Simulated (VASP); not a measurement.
# TiCo3 (Pm-3m) in VASP: notebook, part 2 of 2

VASP 6.6.1. Earlier steps stand in the parts before.

## 3. Vibrations by perturbation theory, LDA (10.88 Å³/atom)

This run uses another cell than the first one, of 10.88 Å³/atom.

The input, INCAR:

```
SYSTEM = TiCo3
ALGO = Normal
EDIFF = 1E-8
ENCUT = 520
IBRION = 8
ISIF = 2
ISMEAR = -1
LASPH = .TRUE.
LCHARG = .FALSE.
LREAL = .FALSE.
LWAVE = .FALSE.
NELM = 100
NSW = 1
PREC = Accurate
SIGMA = 0.15
```

The input, KPOINTS:

```
k-points
0
G
  12 12 12
  0 0 0
```

The input, POSCAR:

```
TiCo3
1.0
    3.5173625410      0.0000000000      0.0000000000
    0.0000000000      3.5173625410      0.0000000000
    0.0000000000      0.0000000000      3.5173625410
Ti Co
1 3
Direct
    0.0000000000      0.0000000000      0.0000000000
    0.0000000000      0.5000000000      0.5000000000
    0.5000000000      0.0000000000      0.5000000000
    0.5000000000      0.5000000000      0.0000000000
```

Potentials or basis: VASP PAW LDA potentials, release 64 (Ti_sv, Co).

On the command line:

```console
> cat potpaw_LDA.64/Ti_sv/POTCAR potpaw_LDA.64/Co/POTCAR > POTCAR
> mpirun -np 1 vasp_std > vasp.out
```

OUTCAR:

```text
SYSTEM = TiCo3
   EDIFF = 1E-8
   ENCUT = 520
   IBRION = 8
   ISIF = 2
   ISMEAR = -1
   LASPH = .TRUE.
   LREAL = .FALSE.
   NELM = 100
   NSW = 1
   PREC = Accurate

 ion  position               nearest neighbor table
   1  0.000  0.000  0.000-   2 2.49   3 2.49   4 2.49   2 2.49   3 2.49   2 2.49   4 2.49   2 2.49
                             3 2.49   4 2.49   3 2.49   4 2.49
   2  0.000  0.500  0.500-   1 2.49   3 2.49   4 2.49   1 2.49   4 2.49   1 2.49   3 2.49   1 2.49
                             3 2.49   4 2.49   4 2.49   3 2.49
   3  0.500  0.000  0.500-   1 2.49   2 2.49   4 2.49   1 2.49   4 2.49   2 2.49   4 2.49   4 2.49
                             1 2.49   2 2.49   1 2.49   2 2.49
   4  0.500  0.500  0.000-   1 2.49   2 2.49   3 2.49   2 2.49   3 2.49   1 2.49   3 2.49   3 2.49
                             1 2.49   2 2.49   2 2.49   1 2.49

  LATTYP: Found a simple cubic cell.
 ALAT       =     3.5173625410

  Lattice vectors:

 A1 = (   3.5173625410,   0.0000000000,   0.0000000000)
 A2 = (   0.0000000000,   3.5173625410,   0.0000000000)
 A3 = (   0.0000000000,   0.0000000000,   3.5173625410)

Analysis of symmetry for initial positions (statically):
=====================================================================
 Subroutine PRICEL returns:
 Original cell was already a primitive cell.

 Routine SETGRP: Setting up the symmetry group for a
 simple cubic supercell.

 Subroutine GETGRP returns: Found 48 space group operations
 (whereof 48 operations were pure point group operations)
 out of a pool of 48 trial point group operations.

The static configuration has the point symmetry O_h .

Analysis of symmetry for dynamics (positions and initial velocities):
=====================================================================
 Subroutine PRICEL returns:
 Original cell was already a primitive cell.

 Routine SETGRP: Setting up the symmetry group for a
 simple cubic supercell.

 Subroutine GETGRP returns: Found 48 space group operations
 (whereof 48 operations were pure point group operations)
 out of a pool of 48 trial point group operations.

The dynamic configuration has the point symmetry O_h .

 Subroutine INISYM returns: Found 48 space group operations
 (whereof 48 operations are pure point group operations),
[... 794 lines left out ...]
 -----------------------------------------------------------------------------
  energy-cutoff  :      520.00
  volume of cell :       43.52
      direct lattice vectors                 reciprocal lattice vectors
     3.517362541  0.000000000  0.000000000     0.284303932  0.000000000  0.000000000
     0.000000000  3.517362541  0.000000000     0.000000000  0.284303932  0.000000000
     0.000000000  0.000000000  3.517362541     0.000000000  0.000000000  0.284303932

 POSITION                                       TOTAL-FORCE (eV/Angst)
 -----------------------------------------------------------------------------------
      0.00000      0.00000      0.00000         0.000000      0.000000      0.000000
      0.00000      1.75868      1.75868         0.000000      0.000000      0.000000
      1.75868      0.00000      1.75868         0.000000      0.000000      0.000000
      1.75868      1.75868      0.00000         0.000000      0.000000      0.000000
 -----------------------------------------------------------------------------------
    total drift:                                0.000000      0.000000      0.000000

  FREE ENERGIE OF THE ION-ELECTRON SYSTEM (eV)
  ---------------------------------------------------
  free  energy   TOTEN  =       -34.5748989058 eV

  energy  without entropy=      -34.1786136195  energy(sigma->0) =      -34.37675626

[... ionic steps 2 to 3 ...]

--------------------------------------- Ionic step        4  -------------------------------------------

------------------------ aborting loop because EDIFF is reached ----------------------------------------

[... ionic steps 5 to 6 ...]

--------------------------------------- Ionic step        7  -------------------------------------------

------------------------ aborting loop because EDIFF is reached ----------------------------------------

--------------------------------------- Ionic step        8  -------------------------------------------

 Free energy of the ion-electron system (eV)
  ---------------------------------------------------
  ---------------------------------------------------
  free energy    TOTEN  =        -0.17084559 eV

  energy without entropy =       -0.17084567

------------------------ aborting loop because EDIFF is reached ----------------------------------------

 INTERNAL STRAIN TENSOR  FOR ION    2  DIRECTION 2   (eV/Angst):
 -----------------------------------------------------------------------------
     0.00536  0.00000  0.00000
     0.00000 -0.01873  0.00000
     0.00000  0.00000  0.01054

 INTERNAL STRAIN TENSOR FOR ION    4 for displacements in x,y,z  (eV/Angst):
          X           Y           Z          XY          YZ          ZX
  --------------------------------------------------------------------------------
  x     0.00000     0.00000     0.00000     0.00000     0.00000     0.00000
  y     0.00000     0.00000     0.00000     0.00000     0.00000     0.00000
  z     0.00000     0.00000     0.00000     0.00000     0.00000     0.00000

 SECOND DERIVATIVES (NOT SYMMETRIZED)
 ------------------------------------
               1X          1Y          1Z          2X          2Y          2Z          3X          3Y          3Z          4X          4Y          4Z
  1X    -8.737087    0.000000    0.000000   -0.131153    0.000000   -0.000000    4.434120   -0.000000    0.000000    4.434120    0.000000    0.000000
  1Y     0.000000   -8.737087    0.000000   -0.000000    4.434120    0.000000    0.000000   -0.131153   -0.000000   -0.000000    4.434120   -0.000000
  1Z     0.000000    0.000000   -8.737087   -0.000000    0.000000    4.434120    0.000000    0.000000    4.434120   -0.000000   -0.000000   -0.131153
  2X    -0.134454    0.000000    0.000000   -7.026071    0.000000   -0.000000    3.580263   -0.000000   -0.000000    3.580263    0.000000   -0.000000
  2Y     0.000000    4.407205    0.000000    0.000000   -9.247322    0.000000    0.000000    3.580241    0.000000    0.000000    1.259876    0.000000
  2Z     0.000000    0.000000    4.407205    0.000000    0.000000   -9.247322    0.000000    0.000000    1.259876    0.000000    0.000000    3.580241
  3X     4.407205    0.000000    0.000000    3.580241    0.000000    0.000000   -9.247322    0.000000    0.000000    1.259876    0.000000    0.000000
  3Y     0.000000   -0.134454    0.000000   -0.000000    3.580263    0.000000    0.000000   -7.026071   -0.000000   -0.000000    3.580263   -0.000000
  3Z     0.000000    0.000000    4.407205    0.000000    0.000000    1.259876    0.000000    0.000000   -9.247322    0.000000    0.000000    3.580241
  4X     4.407205    0.000000    0.000000    3.580241    0.000000    0.000000    1.259876    0.000000    0.000000   -9.247322    0.000000    0.000000
  4Y     0.000000    4.407205    0.000000    0.000000    1.259876    0.000000    0.000000    3.580241    0.000000    0.000000   -9.247322    0.000000
  4Z     0.000000    0.000000   -0.134454   -0.000000   -0.000000    3.580263    0.000000   -0.000000    3.580263   -0.000000   -0.000000   -7.026071

 Eigenvectors and eigenvalues of the dynamical matrix
 ----------------------------------------------------

   1 f  =    8.541736 THz    53.669312 2PiTHz  284.921653 cm-1    35.325767 meV
             X         Y         Z           dx          dy          dz
      0.000000  0.000000  0.000000     0.266452   -0.621973   -0.000000
      0.000000  1.758681  1.758681     0.128300    0.429180    0.000000
      1.758681  0.000000  1.758681    -0.183860   -0.299488   -0.000000
      1.758681  1.758681  0.000000    -0.183860    0.429180    0.000000
[... 71 lines left out ...]
  12 f/i=    0.010118 THz     0.063573 2PiTHz    0.337500 cm-1     0.041845 meV
             X         Y         Z           dx          dy          dz
      0.000000  0.000000  0.000000     0.000000    0.000000   -0.460406
      0.000000  1.758681  1.758681     0.000000    0.000000   -0.512469
      1.758681  0.000000  1.758681    -0.000000    0.000000   -0.512469
      1.758681  1.758681  0.000000     0.000000   -0.000000   -0.512618

--------------------------------------------------------------------------------------------------------

 ELASTIC MODULI CONTR FROM IONIC RELAXATION (kBar)
 Direction    XX          YY          ZZ          XY          YZ          ZX
 --------------------------------------------------------------------------------
 XX           0.0000      0.0000      0.0000      0.0000      0.0000      0.0000
 YY           0.0000      0.0000      0.0000      0.0000      0.0000      0.0000
 ZZ           0.0000      0.0000      0.0000      0.0000      0.0000      0.0000
 XY           0.0000      0.0000      0.0000      0.0000      0.0000      0.0000
 YZ           0.0000      0.0000      0.0000      0.0000      0.0000      0.0000
 ZX           0.0000      0.0000      0.0000      0.0000      0.0000      0.0000
 --------------------------------------------------------------------------------
```

OSZICAR:

```text
N       E                     dE             d eps       ncg     rms          rms(c)
DAV:   1     0.311070877607E+03    0.31107E+03   -0.18201E+04  3872   0.228E+03
DAV:   2    -0.116995796228E+02   -0.32277E+03   -0.31797E+03  3864   0.483E+02
[... 87 lines left out ...]
RMM:  11    -0.170846507416E+00    0.35760E-05   -0.35454E-07 37042   0.231E-03    0.272E-04
RMM:  12    -0.170846019292E+00    0.48812E-06   -0.11689E-07 39575   0.963E-04    0.131E-04
RMM:  13    -0.170845601921E+00    0.41737E-06   -0.11635E-07 38349   0.500E-04    0.290E-05
RMM:  14    -0.170845547218E+00    0.54703E-07   -0.19268E-08 40456   0.256E-04    0.184E-05
RMM:  15    -0.170845583724E+00   -0.36505E-07   -0.10901E-07 38869   0.168E-04    0.792E-06
RMM:  16    -0.170845590051E+00   -0.63272E-08   -0.53251E-08 39949   0.126E-04    0.182E-06
 Linear response finished
```

stdout:

```text
POSCAR found type information on POSCAR TiCo
 POSCAR found :  2 types and       4 ions
 scaLAPACK will be used
 LDA part: xc-table for (Slater(with rela. corr.)+CA(PZ))
 , standard interpolation
 POSCAR, INCAR and KPOINTS ok, starting setup
 FFT: planning ... GRIDC
 FFT: planning ... GRID_SOFT
 FFT: planning ... GRID
 WAVECAR not read
 entering main loop
 Linear response reoptimize wavefunctions to high precision
 Linear response DOF=           3
 Linear response progress:
 first order change of Fermi-energy  -0.93361E-03
 force on displaced ion       1 direction 1 :  -8.737   0.000  -0.000
 Linear response progress:
 first order change of Fermi-energy   0.34237E-02
 force on displaced ion       2 direction 1 :  -7.026  -0.000   0.000
 Linear response progress:
 first order change of Fermi-energy  -0.84332E-03
 force on displaced ion       2 direction 2 :   0.000  -9.247   0.000
 Linear response finished
```

Run time: 12 min. Hardware: 1 thread of Intel Xeon 6975P-C (Granite Rapids), shared host; peak memory 0.75 GiB.

What came out:

```
Highest phonon frequency at Γ : 285 cm⁻¹
```

Phonon frequencies in cm⁻¹ (negative: imaginary):
```
              q point                                frequencies
(0.000, 0.000, 0.000)  0 0 0 194 194 194 220 220 220 285 285 285
```

Caveat: the cell stands under pressure or tension, which shifts response properties; the run has no spin polarisation. Spin polarisation is off, so any magnetic state and its effect on volume and gap are missing.
